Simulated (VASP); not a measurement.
# SnSe2 (P1) in VASP: notebook

Runs on SnSe2. Level: PBEsol. Tasks: single point.

Program: VASP 6.6.1. These are calculated values, not measurements. Logs are shortened: lines on timing, memory, paths and dates and some standing lists are left out, and cuts for length are marked.

### 1 The cell of the first run

The typed cell holds 3 atoms: a = 6.711 Å, b = 6.711 Å, c = 6.711 Å, α = 33.12°, β = 33.12°, γ = 33.12°.

### 2 Single point, PBEsol

INCAR

```
SYSTEM = SnSe2
ALGO = Normal
EDIFF = 1E-6
ENCUT = 400
GGA = PS
GGA_COMPAT = .FALSE.
ISIF = 2
ISMEAR = -1
LASPH = .TRUE.
LCHARG = .FALSE.
LREAL = .FALSE.
LWAVE = .FALSE.
NBANDS = 20
NELM = 120
PREC = Accurate
SIGMA = 0.02
```

KPOINTS

```
k-points
0
G
  4 4 4
  0 0 0
```

POSCAR

```
SnSe2
1.0
    1.9128630000      1.1043920000      6.3369880000
   -1.9128630000      1.1043920000      6.3369880000
    0.0000000000     -2.2087840000      6.3369880000
Sn Se
1 2
Direct
   -0.0016294214     -0.0030832631      0.0043364806
    0.2497049569      0.2489526814      0.2504561363
    0.7500643687      0.7555164058      0.7466526209
```

Potentials or basis: VASP PAW PBE potentials, release 64 (Sn_d, Se).

On the command line:

```console
cat potpaw_PBE.64/Sn_d/POTCAR potpaw_PBE.64/Se/POTCAR > POTCAR
mpirun -np 1 vasp_std > vasp.out
```

OUTCAR:

```text
SYSTEM = SnSe2
   EDIFF = 1E-6
   ENCUT = 400
   GGA = PS
   ISIF = 2
   ISMEAR = -1
   LASPH = .TRUE.
   LREAL = .FALSE.
   NELM = 120
   PREC = Accurate

 ion  position               nearest neighbor table
   1  0.998  0.997  0.004-   3 2.70   2 2.71   2 2.72   2 2.73   3 2.73   3 2.75
   2  0.250  0.249  0.250-   1 2.71   1 2.72   1 2.73
   3  0.750  0.756  0.747-   1 2.70   1 2.73   1 2.75

  LATTYP: Found a trigonal (rhomboedric) cell.
 ALAT       =     6.7108973661
 COS(alpha) =     0.8375062904

  Lattice vectors:

 A1 = (   1.9128630000,   1.1043920000,   6.3369880000)
 A2 = (  -1.9128630000,   1.1043920000,   6.3369880000)
 A3 = (   0.0000000000,  -2.2087840000,   6.3369880000)

Analysis of symmetry for initial positions (statically):
=====================================================================
 Subroutine PRICEL returns:
 Original cell was already a primitive cell.

 Routine SETGRP: Setting up the symmetry group for a
 trigonal (rhombohedral) supercell.

 Subroutine GETGRP returns: Found  1 space group operations
 (whereof  1 operations were pure point group operations)
 out of a pool of 12 trial point group operations.

The static configuration has the point symmetry C_1 .

Analysis of symmetry for dynamics (positions and initial velocities):
=====================================================================
 Subroutine PRICEL returns:
 Original cell was already a primitive cell.

 Routine SETGRP: Setting up the symmetry group for a
 trigonal (rhombohedral) supercell.

 Subroutine GETGRP returns: Found  1 space group operations
 (whereof  1 operations were pure point group operations)
 out of a pool of 12 trial point group operations.

The dynamic configuration has the point symmetry C_1 .

 Subroutine INISYM returns: Found  1 space group operations
 (whereof  1 operations are pure point group operations),
 and found     1 'primitive' translations

----------------------------------------------------------------------------------------

                                     Primitive cell

  volume of cell :      80.3232

  direct lattice vectors                    reciprocal lattice vectors
     1.912863000  1.104392000  6.336988000     0.261388296  0.150912599  0.052601225
    -1.912863000  1.104392000  6.336988000    -0.261388296  0.150912599  0.052601225
     0.000000000 -2.208784000  6.336988000     0.000000000 -0.301825197  0.052601225

  length of vectors
     6.710897366  6.710897366  6.710897382     0.306374514  0.306374514  0.306374507

  position of ions in fractional coordinates (direct lattice)
     0.998370579  0.996916737  0.004336481
     0.249704957  0.248952681  0.250456136
     0.750064369  0.755516406  0.746652621

  ion indices of the primitive-cell ions
   primitive index   ion index
                 1           1
                 2           2
                 3           3

----------------------------------------------------------------------------------------

 KPOINTS: k-points

Automatic generation of k-mesh.
 Grid dimensions read from file:
 generate k-points for:    4    4    4

 Generating k-lattice:

  Cartesian coordinates                     Fractional coordinates (reciprocal lattice)
     0.065347074  0.037728150  0.013150306     0.250000000 -0.000000000  0.000000000
    -0.065347074  0.037728150  0.013150306    -0.000000000  0.250000000  0.000000000
     0.000000000 -0.075456299  0.013150306     0.000000000  0.000000000  0.250000000

  Length of vectors
     0.076593628  0.076593628  0.076593627

  Shift w.r.t. Gamma in fractional coordinates (k-lattice)
     0.000000000  0.000000000  0.000000000

 Subroutine IBZKPT returns following result:
 ===========================================

 Found     36 irreducible k-points:

 Following reciprocal coordinates:
            Coordinates               Weight
  0.000000  0.000000  0.000000      1.000000
  0.250000 -0.000000  0.000000      2.000000
 -0.000000  0.250000  0.000000      2.000000
  0.000000  0.000000  0.250000      2.000000
  0.500000 -0.000000  0.000000      1.000000
 -0.000000  0.500000  0.000000      1.000000
[... 16 lines left out ...]
  0.250000  0.250000  0.250000      2.000000
  0.500000  0.250000  0.250000      2.000000
 [... further k-points ...]
   k-points           NKPTS =     36   k-points in BZ     NKDIM =     36   number of bands    NBANDS=     20
   number of dos      NEDOS =    301   number of ions     NIONS =      3
   total plane-waves  NPLWV = 110592
   dimension x,y,z NGX =    48 NGY =   48 NGZ =   48
   dimension x,y,z NGXF=    96 NGYF=   96 NGZF=   96
   ions per type =               1   2
   NGX,Y,Z   is equivalent  to a cutoff of  11.89, 11.89, 11.89 a.u.
   NGXF,Y,Z  is equivalent  to a cutoff of  23.78, 23.78, 23.78 a.u.
 SYSTEM =  SnSe2
   PREC   = accura    normal or accurate (medium, high low for compatibility)
   ISTART =      0    job   : 0-new  1-cont  2-samecut
   ICHARG =      2    charge: 1-file 2-atom 10-const
   ISPIN  =      1    spin polarized calculation?
   LNONCOLLINEAR =      F non collinear calculations
   LSORBIT =      F    spin-orbit coupling
   LASPH  =      T    aspherical Exc in radial PAW
   ENCUT  =  400.0 eV  29.40 Ry    5.42 a.u.  10.94 10.94 10.94*2*pi/ulx,y,z
   NELM   =    120;   NELMIN=  2; NELMDL= -5     # of ELM steps
   EDIFF  = 0.1E-05   stopping-criterion for ELM
   LREAL  =      F    real-space projection
   EDIFFG = 0.1E-04   stopping-criterion for IOM
   NSW    =      0    number of steps for IOM
   IBRION =     -1    ionic relax: 0-MD 1-quasi-New 2-CG
   NFREE  =      0    steps in history (QN), initial steepest desc. (CG)
   ISIF   =      2    stress and relaxation
   ISYM   =      2    0-nonsym 1-usesym 2-fastsym
   POTIM  = 0.5000    time-step for ionic-motion
   TEBEG  =    0.0;   TEEND  =   0.0 temperature during run
   PSTRESS=    0.0 pullay stress
   NELECT =      26.0000    total number of electrons
   NUPDOWN=      -1.0000    fix difference up-down
   EMIN   =  10.00;   EMAX   =-10.00  energy-range for DOS
   EFERMI =   0.00;   METHOD = LEGACY
   ISMEAR =    -1;   SIGMA  =   0.02  broadening in eV -4-tet -1-fermi 0-gaus
   EFERMI_NEDOS =   21; number of points for ismear=-14 and -15
   IALGO  =     38    algorithm
   IMIX   =      4    mixing-type and parameters
     AMIX     =   0.40;   BMIX     =  1.00
     AMIX_MAG =   1.60;   BMIX_MAG =  1.00
  volume/ion in A,a.u.               =      26.77       180.68
  Fermi-wavevector in a.u.,A,eV,Ry     =   1.124050  2.124146 17.190795  1.263488
  Thomas-Fermi vector in A             =   2.260719
   LORBIT       =      0    0 simple, 1 ext, 2 COOP (PROOUT), +10 PAW based schemes
   GGA     = PS    functional components
   LHFCALC =     F    Hartree Fock is set to
   AEXX    =    0.0000 exact exchange contribution
   IVDW    =     0    specifies the selected vdW correction
   LEPSILON=     F    determine dielectric tensor
   LRPA    =     F    only Hartree local field effects (RPA)
 non-spin polarized calculation
  energy-cutoff  :      400.00
  volume of cell :       80.32
 maximum number of plane-waves:      1482
 NGX is ok and might be reduce to    48

 number of electron      26.0000000 magnetization

 Free energy of the ion-electron system (eV)
  ---------------------------------------------------
  ext. energy  EPLUGINS =         0.00000000
  ---------------------------------------------------
  free energy    TOTEN  =       -12.83739893 eV

  energy without entropy =      -12.83729139  energy(sigma->0) =      -12.83734516

 E-fermi :   3.7379     XC(G=0):  -9.4520

 val. band max:        3.6173658407   @ k =   0.5000   0.5000   0.2500
 cond. band min:       3.8398862110   @ k =   0.5000  -0.0000   0.5000
 fundamental gap:      0.2225203703
 Fermi energy:         3.7379468874

 k-point     1 :       0.0000    0.0000    0.0000
  band No.  band energies     occupation
      1     -17.4788      2.00000
      2     -17.4784      2.00000
      3     -17.4492      2.00000
      4     -17.4349      2.00000
      5     -17.4348      2.00000
      6     -10.0435      2.00000
[... 12 lines left out ...]
     19      12.1398      0.00000
     20      12.1601      0.00000

 k-point     2 :       0.2500   -0.0000    0.0000
  band No.  band energies     occupation
      1     -17.5026      2.00000
      2     -17.4639      2.00000
      3     -17.4481      2.00000
      4     -17.4318      2.00000
      5     -17.4283      2.00000
      6      -9.4559      2.00000
[... 12 lines left out ...]
     19      12.0058      0.00000
     20      13.1416      0.00000

 k-point     3 :      -0.0000    0.2500    0.0000
  band No.  band energies     occupation
      1     -17.5027      2.00000
      2     -17.4635      2.00000
      3     -17.4473      2.00000
      4     -17.4324      2.00000
      5     -17.4288      2.00000
      6      -9.4562      2.00000
[... 12 lines left out ...]
     19      12.0041      0.00000
     20      13.1495      0.00000

 k-point     4 :       0.0000    0.0000    0.2500
  band No.  band energies     occupation
      1     -17.5026      2.00000
      2     -17.4640      2.00000
      3     -17.4486      2.00000
      4     -17.4312      2.00000
      5     -17.4283      2.00000
      6      -9.4560      2.00000
[... 12 lines left out ...]
     19      12.0065      0.00000
     20      13.1400      0.00000

 k-point     5 :       0.5000   -0.0000    0.0000
  band No.  band energies     occupation
      1     -17.5298      2.00000
      2     -17.4599      2.00000
      3     -17.4575      2.00000
      4     -17.4149      2.00000
      5     -17.4111      2.00000
      6      -8.3943      2.00000
[... 12 lines left out ...]
     19      12.4454      0.00000
     20      13.5220      0.00000

 k-point     6 :      -0.0000    0.5000    0.0000
  band No.  band energies     occupation
      1     -17.5298      2.00000
      2     -17.4594      2.00000
      3     -17.4567      2.00000
      4     -17.4154      2.00000
      5     -17.4117      2.00000
      6      -8.3858      2.00000
[... 12 lines left out ...]
     19      12.4539      0.00000
     20      13.5247      0.00000

 k-point     7 :       0.0000    0.0000    0.5000
  band No.  band energies     occupation
      1     -17.5299      2.00000
      2     -17.4600      2.00000
      3     -17.4581      2.00000
      4     -17.4141      2.00000
      5     -17.4111      2.00000
      6      -8.4023      2.00000
[... 12 lines left out ...]
     19      12.4399      0.00000
     20      13.5203      0.00000
[... 277 lines left out ...]
 k-point    20 :       0.5000    0.5000    0.0000
  band No.  band energies     occupation
      1     -17.5300      2.00000
      2     -17.4600      2.00000
      3     -17.4581      2.00000
      4     -17.4141      2.00000
      5     -17.4111      2.00000
      6      -8.4762      2.00000
[... 12 lines left out ...]
     19      12.8920      0.00000
     20      15.6845      0.00000

 k-point    21 :       0.5000   -0.0000    0.5000
  band No.  band energies     occupation
      1     -17.5298      2.00000
      2     -17.4594      2.00000
      3     -17.4567      2.00000
      4     -17.4154      2.00000
      5     -17.4118      2.00000
      6      -8.4687      2.00000
[... 12 lines left out ...]
     19      12.8838      0.00000
     20      15.7365      0.00000

 k-point    22 :      -0.0000    0.5000    0.5000
  band No.  band energies     occupation
      1     -17.5298      2.00000
      2     -17.4599      2.00000
      3     -17.4575      2.00000
      4     -17.4149      2.00000
      5     -17.4111      2.00000
      6      -8.4722      2.00000
[... 12 lines left out ...]
     19      12.8885      0.00000
     20      15.7703      0.00000

 k-point    23 :       0.2500    0.2500    0.2500
  band No.  band energies     occupation
      1     -17.4788      2.00000
      2     -17.4784      2.00000
      3     -17.4492      2.00000
      4     -17.4349      2.00000
      5     -17.4348      2.00000
      6      -9.9700      2.00000
[... 12 lines left out ...]
     19      12.3116      0.00000
     20      12.3383      0.00000

 k-point    24 :       0.5000    0.2500    0.2500
  band No.  band energies     occupation
      1     -17.5026      2.00000
      2     -17.4639      2.00000
      3     -17.4481      2.00000
      4     -17.4318      2.00000
      5     -17.4283      2.00000
      6      -9.3540      2.00000
[... 12 lines left out ...]
     19      11.5837      0.00000
     20      12.2154      0.00000

 [... further k-points ...]

------------------------ aborting loop because EDIFF is reached ----------------------------------------

  FORCE on cell =-STRESS in cart. coord.  units (eV):
  Direction    XX          YY          ZZ          XY          YZ          ZX
  --------------------------------------------------------------------------------------
  -------------------------------------------------------------------------------------
  Total        0.1145399      0.1190630     -0.5393956     -0.0005793     -0.0588579      0.0388370
  in kB        2.2846840      2.3749054    -10.7591186     -0.0115544     -1.1740155      0.7746665
  external PRESSURE =      -2.0331764 kB  Pullay stress =       0.0000000 kB

 VOLUME and BASIS-vectors are now :
 -----------------------------------------------------------------------------
  energy-cutoff  :      400.00
  volume of cell :       80.32
      direct lattice vectors                 reciprocal lattice vectors
     1.912863000  1.104392000  6.336988000     0.261388296  0.150912599  0.052601225
    -1.912863000  1.104392000  6.336988000    -0.261388296  0.150912599  0.052601225
     0.000000000 -2.208784000  6.336988000     0.000000000 -0.301825197  0.052601225

 POSITION                                       TOTAL-FORCE (eV/Angst)
 -----------------------------------------------------------------------------------
      0.00278      2.19400     12.67159        -0.031798      0.100068      0.095397
      0.00144     -0.00249      4.74713         0.007179     -0.035607      0.125608
     -0.01043      0.01356     14.27238         0.024619     -0.064461     -0.221005
 -----------------------------------------------------------------------------------
    total drift:                               -0.000008      0.000050      0.000072

  FREE ENERGIE OF THE ION-ELECTRON SYSTEM (eV)
  ---------------------------------------------------
  free  energy   TOTEN  =       -12.8373989316 eV

  energy  without entropy=      -12.8372913917  energy(sigma->0) =      -12.83734516
```

Run time: 1.9 min. Hardware: 1 thread of Intel Xeon 8481C, shared host; peak memory 0.32 GiB.

What came out:

```
Free energy            : -12.8374 eV
Pressure               : -0.2 GPa
Largest force          : 0.232 eV/Å
Band gap on the k mesh : 0.22 eV (least direct gap 0.39 eV)
```

Forces on the atoms (eV/Å):
```
Sn  -0.032  0.100  0.095
Se   0.007 -0.036  0.126
Se   0.025 -0.064 -0.221
```

Caveat: the k points lie up to 0.48 Å⁻¹ apart; the atoms stand as in a frame of molecular dynamics; semilocal functionals underestimate gaps, and a narrow one can read as zero; the PAW data sets were made with another functional, which shifts forces and pressure a little; spin-orbit coupling is left out, which moves the levels of the heavy elements. A k mesh can miss the band edges.

### 3 Single point, PBEsol

This run uses another cell than the first one, of 26.60 Å³/atom.

INCAR

```
ALGO = Normal
EDIFF = 1E-6
ENCUT = 400
GGA = PS
GGA_COMPAT = False
ISIF = 2
ISMEAR = -1
LASPH = True
LCHARG = False
LREAL = False
LWAVE = False
NBANDS = 20
NELM = 120
PREC = Accurate
SIGMA = 0.02
```

KPOINTS

```
k-points
0
Gamma
  4 4 4
```

POSCAR

```
SnSe2
1.0
    1.9087320000      1.1020070000      6.3233010000
   -1.9087320000      1.1020070000      6.3233010000
    0.0000000000     -2.2040140000      6.3233010000
Sn Se
1 2
Direct
   -0.0024160521     -0.0032155358      0.0046741766
    0.2469151197      0.2543336573      0.2479969097
    0.7505650700      0.7585122307      0.7455790884
```

Potentials or basis: VASP PAW PBE potentials, release 64 (Sn_d, Se).

On the command line:

```console
cat potpaw_PBE.64/Sn_d/POTCAR potpaw_PBE.64/Se/POTCAR > POTCAR
mpirun -np 1 vasp_std > vasp.out
```

Run time: 99 s. Hardware: 1 thread of Intel Xeon 8481C, shared host; peak memory 0.32 GiB.

The run converged. Its results:

```yaml
Free_energy: -12.8313 eV
Pressure: 0.0 GPa
Largest_force: 0.330 eV/Å
Band_gap_on_the_k_mesh: 0.19 eV (least direct gap 0.37 eV)
```

Forces on the atoms (eV/Å):
```
Sn  -0.078  0.144  0.273
Se   0.045 -0.064  0.046
Se   0.033 -0.081 -0.318
```

Stress tensor (GPa, compression positive):
```
 0.54 -0.02 -0.03
-0.02  0.51 -0.08
-0.03 -0.08 -1.07
```

Levels at points of the mesh, in eV from the valence-band top:
```csv
k point,band 11,band 12,band 13,band 14,band 15,band 16
"(0.00, 0.00, 0.00)",-0.23,-0.17,-0.13,0.94,3.03,4.46
"(0.50, 0.00, 0.00)",-2.20,-1.49,-0.58,1.11,3.85,6.00
"(0.00, 0.50, 0.00)",-2.20,-1.49,-0.58,1.11,3.85,6.01
"(0.00, 0.00, 0.50)",-2.20,-1.47,-0.57,1.12,3.84,6.01
"(0.50, 0.50, 0.00)",-2.21,-0.21,-0.18,0.21,3.59,4.91
"(0.50, 0.00, 0.50)",-2.20,-0.22,-0.18,0.20,3.57,4.93
"(0.00, 0.50, 0.50)",-2.20,-0.21,-0.18,0.19,3.57,4.91
"(0.50, 0.50, 0.50)",-0.58,-0.03,-0.01,2.46,3.01,4.55
```

Caveat: the k points lie up to 0.48 Å⁻¹ apart; the atoms stand as in a frame of molecular dynamics; semilocal functionals underestimate gaps, and a narrow one can read as zero; the PAW data sets were made with another functional, which shifts forces and pressure a little; spin-orbit coupling is left out, which moves the levels of the heavy elements. A k mesh can miss the band edges.
